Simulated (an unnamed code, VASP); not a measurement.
**LiMgBN2 in VASP and in the unnamed code**

The input INCAR:

```
SYSTEM = LiMgBN2
ALGO = Normal ; EDIFF = 1E-6
ENCUT = 750 ; GGA = PS
GGA_COMPAT = .False. ; ISIF = 2
ISMEAR = -1 ; LASPH = .True.
LCHARG = .True. ; LELF = .True.
LREAL = .False. ; LVHAR = .True.
LWAVE = .False. ; NBANDS = 17
NELM = 120 ; PREC = Accurate
SIGMA = 0.2
```

The input KPOINTS:

```
k-points
0
Gamma
  10 10 10
  0 0 0
```

POSCAR

```
LiMgBN2
1.0
   -1.9096560000      1.9096560000      4.4435220000
    1.9096560000     -1.9096560000      4.4435220000
    1.9096560000      1.9096560000     -4.4435220000
Li Mg B N
1 1 1 2
Direct
    0.2500000000      0.7500000000      0.5000000000
    0.7500000000      0.2500000000      0.5000000000
    0.5000000000      0.5000000000      0.0000000000
    0.6512635000      0.6512635000      0.0000000000
    0.3487365000      0.3487365000      0.0000000000
```

Input for the unnamed code:

```yaml
crystal:
  lattice:
    - [-1.909656, 1.909656, 4.443522]
    - [1.909656, -1.909656, 4.443522]
    - [1.909656, 1.909656, -4.443522]
  atoms:
    - { symbol: Li, position: [0.25, 0.75, 0.5] }
    - { symbol: Mg, position: [0.75, 0.25, 0.5] }
    - { symbol: B, position: [0.5, 0.5, 0.0] }
    - { symbol: "N", position: [0.6512635, 0.6512635, 0.0] }
    - { symbol: "N", position: [0.3487365, 0.3487365, 0.0] }
basis:
  ecutwfc: 420
kpoints:
  mp_grid: { grid: [10, 10, 10] }
hamiltonian:
  xc: pbesol
scf:
  occupations: { method: fermi_dirac, width: 0.2 }
output:
  forces: true
  stress: true
  eigenvalues: true
```

Alike in both runs: task single point; functional PBEsol; k mesh 10 × 10 × 10; occupations fermi-dirac, width 0.2 eV; no spin polarisation.

|  | VASP | unnamed code |
| --- | --- | --- |
| version | VASP 6.6.1 | unnamed code |
| potentials or method | VASP PAW PBE potentials, release 64 (Li_sv, Mg, B, N) | scalar-relativistic, plane waves, PAW |
| plane-wave cutoff (eV) | 750 | 420 |
| valence electrons in the cell | 18 | 26 |

The unnamed code gave:

| Item | Value |
| --- | --- |
| gap on the k mesh at the Fermi level (eV) | 2.47 |
| least direct gap on the mesh (eV) | 3.39 |
| pressure (GPa) | -1.8 |
| traceless stress, the component that is largest in VASP (GPa) | 0.46 |
| rms of the force components (eV/Å) | 0.042 |

**Question.** Which values does VASP return?

**Answer.** gap on the k mesh at the Fermi level (eV): 2.47; least direct gap on the mesh (eV): 3.38; pressure (GPa): -1.9; traceless stress, the component that is largest in VASP (GPa): 0.63; rms of the force components (eV/Å): 0.052.

VASP's potentials were made for PBE, not for PBEsol. Atom by atom the forces differ by 0.010 eV/Å (rms over components). VASP's potentials hold 18 valence electrons a cell and the unnamed code's 26, so a difference there can come from the potentials and not from the codes.

Cost of the runs:

|  | VASP | unnamed code |
| --- | --- | --- |
| wall time | not given | 12 s |
| run on | 1 core | 1 thread |
| processor | Intel Xeon 8259CL | Arm Neoverse V2 |
| launch command | `mpirun -np 1 vasp_std > vasp.out` | `dft run input.yaml --threads 1 --pin off --max-ram 1536MiB --backend cpu --events-out ev --progress --plain --runs-dir out` |

Each time is that of a single run on a shared host, so it is rough. A run may also have computed things that aren't shown. The unnamed code was a development build.
